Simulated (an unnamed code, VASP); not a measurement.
**BN: VASP beside the unnamed code**

The input INCAR:

```
PREC = Accurate
ENCUT = 520
EDIFF = 1E-6
ISMEAR = 1
SIGMA = 0.05
LREAL = F
LASPH = T
NELM = 60
ALGO = Normal
ISIF = 2
LWAVE = F
LCHARG = T
GGA = PE
IVDW = 12
LELF = T
LVHAR = T
NBANDS = 16
```

Contents of KPOINTS:

```
Automatic mesh
0
Gamma
  12 12 4
```

Contents of POSCAR:

```
BN
1.0
    2.3890773168      0.0000000000      0.0000000000
   -1.1945386584      2.1703573356      0.0000000000
    0.0000000000      0.0000000000      6.5923998870
B N
2 2
Direct
   -0.1728768184      0.0000000000      0.5000000000
    0.5065098970      0.6666666667      0.0000000000
    0.1723419976      0.0000000000      0.0000000000
    0.4940933386      0.3333333333      0.5000000000
```

Input for the unnamed code:

```yaml
crystal:
  lattice:
    - [2.3890773168, 0.0, 0.0]
    - [-1.1945386584, 2.1703573356, 0.0]
    - [0.0, 0.0, 6.592399887]
  atoms:
    - { symbol: B, position: [-0.1728768184, 0.0, 0.5] }
    - { symbol: B, position: [0.506509897, 0.6666666667, 0.0] }
    - { symbol: "N", position: [0.1723419976, 0.0, 0.0] }
    - { symbol: "N", position: [0.4940933386, 0.3333333333, 0.5] }
basis:
  ecutwfc: 520.0
kpoints:
  mp_grid: { grid: [12, 12, 4] }
hamiltonian:
  xc: pbe
  dispersion: d3bj
scf:
  occupations: { method: methfessel_paxton, width: 0.05 }
output:
  forces: true
  stress: true
  eigenvalues: true
```

Change from the starting cell: mode 4 frozen in at -0.434 Å, normal strain along x -0.0467.

Alike in both runs: task single point; functional PBE; dispersion D3(BJ); k mesh 12 × 12 × 4; occupations methfessel-paxton of order 1, width 0.05 eV; no spin polarisation.

```csv
,VASP,unnamed code
version,VASP 6.6.1,unnamed code
potentials or method,"VASP PAW PBE potentials, release 64 (B, N)","scalar-relativistic, plane waves, PAW"
plane-wave cutoff (eV),520,520
valence electrons in the cell,16,16
```

The unnamed code gave:

```
gap on the k mesh at the Fermi level (eV)                     : 3.65
least direct gap on the mesh (eV)                             : 3.99
pressure (GPa)                                                : 19.9
traceless stress, the component that is largest in VASP (GPa) : 29.68
rms of the force components (eV/Å)                            : 0.467
```

Q: Estimate VASP's values.

A: gap on the k mesh at the Fermi level (eV): 3.64; least direct gap on the mesh (eV): 3.98; pressure (GPa): 20.0; traceless stress, the component that is largest in VASP (GPa): 29.85; rms of the force components (eV/Å): 0.467.

Atom by atom the forces differ by 0.000 eV/Å (rms over components).

Run times:

|  | VASP | unnamed code |
| --- | --- | --- |
| wall time | not given | 10 s |
| run on | 1 core | 1 thread |
| processor | Intel Xeon Platinum 8488C (Sapphire Rapids) | Arm Neoverse V1 |
| launch command | `mpirun -np 1 vasp_std > vasp.out` | `dft run input.yaml --threads 1 --pin off --max-ram 2048MiB --backend cpu --events-out ev --progress --plain --runs-dir out` |

Each run was timed once on a host shared with other jobs, which can slow it. A time includes anything else that the run computed. The unnamed code was a development build. These times show the scale of the cost.
